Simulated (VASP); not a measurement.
Write the native input for VASP 6.6.1 that does the following.

```
Task                   : single point
Functional             : r2SCAN
Potentials or basis    : VASP PAW PBE potentials, release 64 (Cr_pv)
Cutoff                 : 550 eV
k mesh                 : 15 × 15 × 15
Occupations            : fermi-dirac, width 0.03 eV
Spin                   : no spin polarisation
Dipole correction      : no
Further INCAR settings : ALGO = Normal; EDIFF = 1e-06; NBANDS = 12
```

The system is Cr.

```xyz
1
Lattice="-1.4150 1.4150 1.4150 1.4150 -1.4150 1.4150 1.4150 1.4150 -1.4150" Properties=species:S:1:pos:R:3 pbc="T T T"
Cr    0.0000    0.0000    0.0000
```

These files were run (other wordings do the same):

POSCAR

```
Cr
1.0
   -1.4149597590      1.4149597590      1.4149597590
    1.4149597590     -1.4149597590      1.4149597590
    1.4149597590      1.4149597590     -1.4149597590
Cr
1
Direct
    0.0000000000      0.0000000000      0.0000000000
```

INCAR.step1

```
SYSTEM = Cr
ALGO = Normal ; EDIFF = 1E-5
ENCUT = 550 ; GGA = PE
GGA_COMPAT = .False. ; ISMEAR = -1
LASPH = .True. ; LCHARG = .False.
LREAL = .False. ; LWAVE = .True.
NBANDS = 12 ; NELM = 120
PREC = Accurate ; SIGMA = 0.03
```

INCAR.step2

```
SYSTEM = Cr
ALGO = Normal ; EDIFF = 1E-6
ENCUT = 550 ; GGA_COMPAT = .False.
ISIF = 2 ; ISMEAR = -1
ISTART = 1 ; LASPH = .True.
LCHARG = .False. ; LMIXTAU = .True.
LREAL = .False. ; LWAVE = .False.
METAGGA = R2SCAN ; NBANDS = 12
NELM = 120 ; PREC = Accurate
SIGMA = 0.03
```

KPOINTS

```
k-points
0
Gamma
  15 15 15
  0 0 0
```

Potentials or basis: VASP PAW PBE potentials, release 64 (Cr_pv).

Run with:

```bash
$ cat potpaw_PBE.64/Cr_pv/POTCAR > POTCAR
$ cp INCAR.step1 INCAR
$ mpirun -np 1 vasp_std > vasp.out
$ cp INCAR.step2 INCAR
$ mpirun -np 1 vasp_std > vasp.out
```

Results of the run:

```json
{"Pressure": "0.6 GPa", "Band gap on the k mesh": "zero (bands 6 and 7 overlap by 3.41 eV)"}
```

Caveat: the PAW data sets were made with another functional, which shifts forces and pressure a little; the run has no spin polarisation.

Wall time 2.6 min on 1 thread of Intel Xeon 8259CL, with other jobs on the host, peak memory 0.11 GiB.
